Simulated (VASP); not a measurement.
Set up this calculation in VASP 6.6.1, as the native input.

```yaml
Task: electric field gradients
Functional: PBEsol
Potentials_or_basis: VASP PAW PBE potentials, release 64 (Ba_sv)
Cutoff: 400 eV
k_mesh: 10 × 10 × 10
Occupations: fermi-dirac, width 0.05 eV
Spin: no spin polarisation
Dipole_correction: no
Further_INCAR_settings: ALGO = Normal; EDIFF = 1e-08; NBANDS = 11
```

The structure of Ba lies in POSCAR:

```
Ba
1.0
   -2.5250000000      2.5000000000      2.5000000000
    2.5000000000     -2.5250000000      2.5000000000
    2.5000000000      2.5000000000     -2.5250000000
Ba
1
Direct
    0.0000000000      0.0000000000      0.0000000000
```

This cell differs from its parent crystal: equal xy, yz and zx shear strains of -1 %.

These files were run (other wordings do the same):

INCAR

```
SYSTEM = Ba
ALGO = Normal ; EDIFF = 1E-8
ENCUT = 400 ; GGA = PS
GGA_COMPAT = .FALSE. ; ISIF = 2
ISMEAR = -1 ; LASPH = .TRUE.
LCHARG = .FALSE. ; LEFG = .TRUE.
LREAL = .FALSE. ; LWAVE = .FALSE.
NBANDS = 11 ; NELM = 120
PREC = Accurate ; SIGMA = 0.05
```

KPOINTS

```
k-points
0
G
  10 10 10
  0 0 0
```

Potentials or basis: VASP PAW PBE potentials, release 64 (Ba_sv).

Run with:

```sh
$ cat potpaw_PBE.64/Ba_sv/POTCAR > POTCAR
$ mpirun -np 1 vasp_std > vasp.out
```

Results of the run:

* Pressure: -0.6 GPa
* Band gap on the k mesh: zero (bands 5 and 6 overlap by 0.88 eV)
* Largest electric field gradient by atom: Ba +4.8 V/Å²

Caveat: the cell differs from its parent crystal (equal xy, yz and zx shear strains of -1 %); without QUAD_EFG the Cq values of the log hold for a quadrupole moment of 1 mb, not for the nuclei; the PAW data sets were made with another functional, which shifts forces and pressure a little; spin-orbit coupling is left out, which moves the levels of the heavy elements.

It took 22 s on 1 thread of Intel Xeon 8481C, with other jobs on the host, peak memory 0.19 GiB.
